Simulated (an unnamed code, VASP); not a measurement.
# KI: VASP beside the unnamed code

Contents of POSCAR:

```
KI
1.0
    0.0000000000      3.5442842980      3.5442842980
    3.5442842980      0.0000000000      3.5442842980
    3.5442842980      3.5442842980      0.0000000000
K I
1 1
Direct
    0.0000000000      0.0000000000      0.0000000000
    0.5000000000      0.5000000000      0.5000000000
```

File INCAR.step1:

```
SYSTEM = KI
PREC = Accurate ; ENCUT = 520
EDIFF = 1E-5 ; ISMEAR = 0
SIGMA = 0.01 ; LREAL = .FALSE.
LASPH = .TRUE. ; NELM = 100
ALGO = Normal ; ISIF = 2
LWAVE = .TRUE. ; LCHARG = .FALSE.
GGA = PE ; NBANDS = 15
```

The input INCAR.step2:

```
SYSTEM = KI
PREC = Accurate ; ENCUT = 520
EDIFF = 1E-6 ; ISMEAR = 0
SIGMA = 0.01 ; LREAL = .FALSE.
LASPH = .TRUE. ; NELM = 100
ALGO = Normal ; ISIF = 2
LWAVE = .FALSE. ; LCHARG = .FALSE.
GGA = PE ; LHFCALC = .TRUE.
AEXX = 0.75 ; HFSCREEN = 0.5
PRECFOCK = Normal ; ISTART = 1
NBANDS = 15
```

File KPOINTS:

```
Automatic mesh
0
G
  4 4 4
  0 0 0
```

Input for the unnamed code:

```yaml
crystal:
  lattice:
    - [0.0, 3.544284298, 3.544284298]
    - [3.544284298, 0.0, 3.544284298]
    - [3.544284298, 3.544284298, 0.0]
  atoms:
    - { symbol: K, position: [0.0, 0.0, 0.0] }
    - { symbol: I, position: [0.5, 0.5, 0.5] }
kpoints:
  mp_grid: { grid: [4, 4, 4] }
hamiltonian:
  xc: { exchange: pbe, correlation: pbe, exx: { coeff: 0.75, omega: 0.5 } }
scf:
  occupations: { method: fixed }
  n_extra_bands: 4
output:
  forces: true
  stress: true
  eigenvalues: true
```

Alike in both runs: task single point; functional PBE-based screened hybrid with a share of 0.75 of exact exchange and HFSCREEN = 0.5; k mesh 4 × 4 × 4; no spin polarisation.

```csv
,VASP,unnamed code
version,VASP 6.6.1,unnamed code
potentials or method,"VASP PAW PBE potentials, release 64 (K_sv, I)",plane waves
plane-wave cutoff (eV),520,420
occupations,"gaussian, width 0.01 eV",fixed
valence electrons in the cell,16,26
```

```tsv
	VASP	unnamed code	unnamed code less VASP
gap on the k mesh at the Fermi level (eV)	5.37	5.40	+0.037
pressure (GPa)	0.0	0.0	+0.02
```

VASP's potentials were made for PBE, not for PBE-based screened hybrid. VASP's potentials hold 16 valence electrons a cell and the unnamed code's 26, so a difference there can come from the potentials and not from the codes. The unnamed code's warnings: stress exchange threshold loose, stress scf threshold loose.

Neither program's run includes spin-orbit coupling.

How long it took:

|  | VASP | unnamed code |
| --- | --- | --- |
| wall time | not given | 17 s |
| run on | 1 core | 4 threads |
| processor | Intel Xeon Platinum 8559C (Emerald Rapids) | Arm Neoverse N1 |
| launch command | `mpirun -np 1 vasp_std > vasp.out` | `dft run input.yaml --threads 4 --pin off --max-ram 3686MiB --backend cpu --events-out ev --progress --plain --runs-dir out` |

Each time is that of a single run on a host shared with other jobs, which can slow it. A time includes anything else that the run computed. The unnamed code was a development build. These times show the scale of the cost.
